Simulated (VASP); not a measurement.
Crystal: Zn2CdSe3.

```
CELL_PARAMETERS angstrom
4.11257 0.00000 0.00000
0.00000 4.11257 0.00000
0.00000 0.00000 8.50498
ATOMIC_POSITIONS crystal
Zn 0.50000 0.50000 0.85465
Zn 0.50000 0.50000 0.14535
Cd 0.00000 0.00000 0.50000
Se 0.50000 0.00000 0.50000
Se 0.00000 0.50000 0.50000
Se 0.50000 0.50000 0.50000
```

The cell was generated, and may not be a known phase.

| Property | Result |
| --- | --- |
| Program | VASP 6.6.1 |
| Task | relaxation of cell and atoms |
| Functional | PBE |
| Potentials or basis | VASP PAW PBE potentials, release 64 (Zn, Cd, Se) |
| Cutoff | 500 eV |
| k mesh | 3 × 3 × 2 |
| Occupations | gaussian, width 0.15 eV |
| Spin | no spin polarisation |

At the start: pressure 78.5 GPa; volume 23.97 Å³/atom.

Q: Where does the relaxation end?

A: Over 13 steps the energy falls by 3525.6 meV/atom and the volume is 38.69 Å³/atom (+61.4 %); space group P4/mmm (No. 123, to 0.1 Å) before and after.

The path:
```
step  energy change (eV)  largest force (eV/Å)  pressure (GPa)  volume (Å³)
   1              0.0000                0.5735           78.47       143.85
   2             -0.7060                0.6991          -22.74       502.51
   3            -20.1252                0.8971           -3.48       293.53
   4            -20.3148                0.9208           -2.81       283.14
   5            -20.4871                0.9153           -1.12       262.63
   6            -20.4880                0.9086           -0.84       259.88
   7            -20.7517                0.8945           -0.88       252.05
   8            -21.0503                0.6108           -0.61       241.49
   9            -20.9147                0.9006            1.49       220.02
  10            -21.1473                0.2801           -0.12       233.43
  11            -21.1494                0.1762            0.01       231.87
  12            -21.1494                0.2151           -0.04       232.44
  13            -21.1538                0.0601            0.04       232.12
```

Final structure:
```yaml
crystal:
  lattice:
    - [5.49888, 0.00000, 0.00000]
    - [0.00000, 5.49888, 0.00000]
    - [0.00000, 0.00000, 7.67639]
  atoms:
    - { symbol: Zn, position: [0.50000, 0.50000, 0.83632] }
    - { symbol: Zn, position: [0.50000, 0.50000, 0.16368] }
    - { symbol: Cd, position: [0.00000, 0.00000, 0.50000] }
    - { symbol: Se, position: [0.50000, 0.00000, 0.50000] }
    - { symbol: Se, position: [0.00000, 0.50000, 0.50000] }
    - { symbol: Se, position: [0.50000, 0.50000, 0.50000] }
```

Caveat: the k points lie up to 0.41 Å⁻¹ apart in the final cell, too coarse for converged energies and pressures of a metal; the volume moved by over 15 % at a fixed basis, so the end points are rough; the relaxation stopped at a loose force limit of 0.08 eV/Å, so its end isn't a converged minimum.

The PBE cell relaxation behind this (6 atoms in its input) took 7.3 min of wall time on one MPI rank of Intel Xeon (Emerald Rapids). Launch command: `mpirun -np 1 vasp_std > vasp.out`. The host was shared with other jobs, which can slow a run.
